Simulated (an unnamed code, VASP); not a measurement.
SiS2 in VASP and in the unnamed code

```
CELL_PARAMETERS angstrom
-2.80048 2.80048 4.42355
2.80048 -2.80048 4.42355
2.80048 2.80048 -4.42355
ATOMIC_POSITIONS crystal
Si 0.00000 0.00000 0.00000
Si 0.75000 0.25000 0.50000
S 0.37500 0.34013 0.46513
S 0.65987 0.12500 0.03487
S 0.87500 0.90987 0.53487
S 0.09013 0.62500 0.96513
```

Alike in both runs: functional PBE; k mesh 4 × 4 × 4; occupations gaussian, width 0.1 eV; no spin polarisation.

The unnamed code relaxed the structure, and its values are those at the end. VASP's run is a single point on that final structure, the one shown.

|  | VASP | unnamed code |
| --- | --- | --- |
| version | VASP 6.6.1 | unnamed code |
| potentials or method | VASP PAW PBE potentials, release 64 (Si, S), cutoff 500 eV | scalar-relativistic, plane waves, PAW |
| valence electrons in the cell | 32 | 32 |

The unnamed code gave:

- gap on the k mesh at the Fermi level (eV): 3.38
- least direct gap on the mesh (eV): 3.44
- pressure (GPa): 0.1
- rms of the force components (eV/Å): 0.017

Q: Which values does VASP return?

A: gap on the k mesh at the Fermi level (eV): 3.40; least direct gap on the mesh (eV): 3.46; pressure (GPa): -0.1; rms of the force components (eV/Å): 0.003.

Time and hardware:

|  | VASP | unnamed code |
| --- | --- | --- |
| wall time | not given | 7 s |
| run on | 1 core | 1 thread |
| processor | Intel Xeon Platinum 8259CL (Skylake/Cascade Lake) | Intel Xeon 6975P-C (Granite Rapids) |
| launch command | `mpirun -np 1 vasp_std > vasp.out` | `dft run input.yaml --threads 1 --pin off --max-ram 2560MiB --backend cpu --events-out ev --progress --plain --runs-dir out` |

Each run was timed once on a shared host, so it is rough. The unnamed code's time covers its whole relaxation, of 4 steps. The unnamed code was a development build.
